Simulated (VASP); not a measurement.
# SnO2: single point with PBE

The system is SnO2.

```xyz
6
Lattice="4.7290 0.0000 0.0000 0.0000 4.7290 0.0000 0.0000 0.0000 3.3746" Properties=species:S:1:pos:R:3 pbc="T T T"
Sn    2.3645    2.3645    1.6873
Sn    0.0000    0.0000    0.0000
O     1.2766    1.2769    0.0000
O     3.6411    1.0876    1.6873
O     1.0879    3.6414    1.6873
O     3.4524    3.4521    0.0000
```

This cell differs from its parent crystal: atoms shifted along a free coordinate, c/a of the conventional cell at fixed volume 0.7136.

```yaml
Program: VASP 6.6.1
Task: single point
Functional: PBE
Potentials_or_basis: VASP PAW PBE potentials, release 64 (Sn_d, O)
Cutoff: 520 eV
k_mesh: 6 × 6 × 8
Occupations: gaussian, width 0.05 eV
Spin: no spin polarisation
Dipole_correction: no
Further_INCAR_settings: ALGO = Normal; EDIFF = 1e-06; NBANDS = 35
```

| Quantity | Value |
| --- | --- |
| Pressure | 15.6 GPa |
| Largest force | 5.576 eV/Å |
| Band gap on the k mesh | 0.72 eV |

Forces in eV/Å, atoms in the order of the input:
```
Sn   0.000  0.000  0.000
Sn   0.000  0.000  0.000
O    3.943  3.943  0.000
O    3.943 -3.943  0.000
O   -3.943  3.943  0.000
O   -3.943 -3.943  0.000
```

Stress tensor (GPa, compression positive):
```
25.23  0.00  0.00
 0.00 25.24  0.00
 0.00  0.00 -3.61
```

Levels at points of the mesh, in eV from the valence-band top:
| k point | band 23 | band 24 | band 25 | band 26 | band 27 | band 28 | band 29 | band 30 |
| --- | --- | --- | --- | --- | --- | --- | --- | --- |
| (0.00, 0.00, 0.00) | -1.09 | -0.83 | -0.83 | 0.00 | 0.72 | 5.60 | 5.60 | 6.94 |
| (0.50, 0.00, 0.00) | -1.19 | -1.19 | -0.53 | -0.53 | 4.29 | 4.29 | 7.26 | 7.26 |
| (0.00, 0.50, 0.00) | -1.19 | -1.19 | -0.53 | -0.53 | 4.29 | 4.29 | 7.26 | 7.26 |
| (0.50, 0.50, 0.00) | -1.43 | -1.43 | -0.76 | -0.76 | 5.34 | 5.34 | 7.32 | 7.32 |
| (0.00, 0.00, 0.50) | -1.64 | -1.64 | -1.20 | -1.20 | 5.40 | 5.40 | 8.39 | 8.39 |
| (0.50, 0.00, 0.50) | -1.03 | -1.03 | -0.57 | -0.57 | 5.98 | 5.98 | 6.78 | 6.78 |
| (0.00, 0.50, 0.50) | -1.03 | -1.03 | -0.57 | -0.57 | 5.98 | 5.98 | 6.78 | 6.78 |
| (0.50, 0.50, 0.50) | -0.67 | -0.67 | -0.57 | -0.57 | 3.12 | 3.12 | 9.42 | 9.42 |

It took 67 s on 1 thread of Intel(R) Xeon(R) 6975P-C (Granite Rapids) (shared host), peak memory 0.29 GiB.

Caveat: the stress differs along the axes, from -4 to 25 GPa; semilocal functionals underestimate gaps, and a narrow one can read as zero; spin-orbit coupling is left out, which moves the levels of the heavy elements; forces of over 1 eV/Å act on the atoms, so gaps and moduli don't describe the material at rest.
